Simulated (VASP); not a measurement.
Crystal: Si4W.

```xyz
5
Lattice="-2.7514 2.7514 2.7514 2.7514 -2.7514 2.7514 2.7514 2.7514 -2.7514" Properties=species:S:1:pos:R:3 pbc="T T T"
Si    1.0921    1.0921    1.0921
Si    1.6593    1.6593   -1.6593
Si    1.6593   -1.6593    1.6593
Si   -1.6593    1.6593    1.6593
W     0.0000    0.0000    0.0000
```

The cell was generated, and may not be a known phase.

| Quantity | Value |
| --- | --- |
| Program | VASP 6.6.1 |
| Task | relaxation of cell and atoms |
| Functional | PBE |
| Potentials or basis | VASP PAW PBE potentials, release 64 (Si, W_sv) |
| Cutoff | 500 eV |
| k mesh | 4 × 4 × 4 |
| Occupations | gaussian, width 0.2 eV |
| Spin | no spin polarisation |

At the start: pressure 69.0 GPa; volume 16.66 Å³/atom.

**Question.** Where does the relaxation end?

**Answer.** Over 13 steps the energy falls by 3001.0 meV/atom and the volume is 17.88 Å³/atom (+7.3 %); space group I-43m (No. 217, to 0.1 Å) before, Im-3m (No. 229, to 0.1 Å).

The path:
| step | energy change (eV) | largest force (eV/Å) | pressure (GPa) | volume (Å³) |
| --- | --- | --- | --- | --- |
| 1 | 0.0000 | 17.4006 | 69.04 | 83.32 |
| 2 | -5.2582 | 1.2282 | -11.92 | 203.35 |
| 3 | -6.1881 | 0.9618 | -13.73 | 186.86 |
| 4 | -7.3352 | 0.6307 | -15.59 | 171.07 |
| 5 | -12.6546 | 0.2753 | -17.55 | 121.98 |
| 6 | -13.4483 | 2.9151 | -4.52 | 101.42 |
| 7 | -13.6039 | 1.5701 | -11.24 | 108.22 |
| 8 | -13.6214 | 1.8879 | -9.70 | 106.31 |
| 9 | -14.7973 | 1.2929 | -1.91 | 92.34 |
| 10 | -14.9460 | 0.6497 | 3.30 | 86.69 |
| 11 | -14.9949 | 0.3291 | 0.29 | 88.99 |
| 12 | -15.0024 | 0.0783 | 0.92 | 88.36 |
| 13 | -15.0050 | 0.0319 | -0.20 | 89.39 |

Final structure:
```
CELL_PARAMETERS angstrom
-2.81677 2.81677 2.81677
2.81677 -2.81677 2.81677
2.81677 2.81677 -2.81677
ATOMIC_POSITIONS crystal
Si 0.49969 0.49969 0.49969
Si 0.00000 0.00000 0.50031
Si 0.00000 0.50031 0.00000
Si 0.50031 0.00000 0.00000
W 0.00000 0.00000 0.00000
```

Caveat: the k points lie up to 0.39 Å⁻¹ apart in the final cell, too coarse for converged energies and pressures of a metal.

Timing: the PBE cell relaxation behind this (5 atoms in its input) took 3.8 min of wall time on one MPI rank of Intel Xeon 8481C. Launch command: `mpirun -np 1 vasp_std > vasp.out`. The host was shared, so the time is rough.
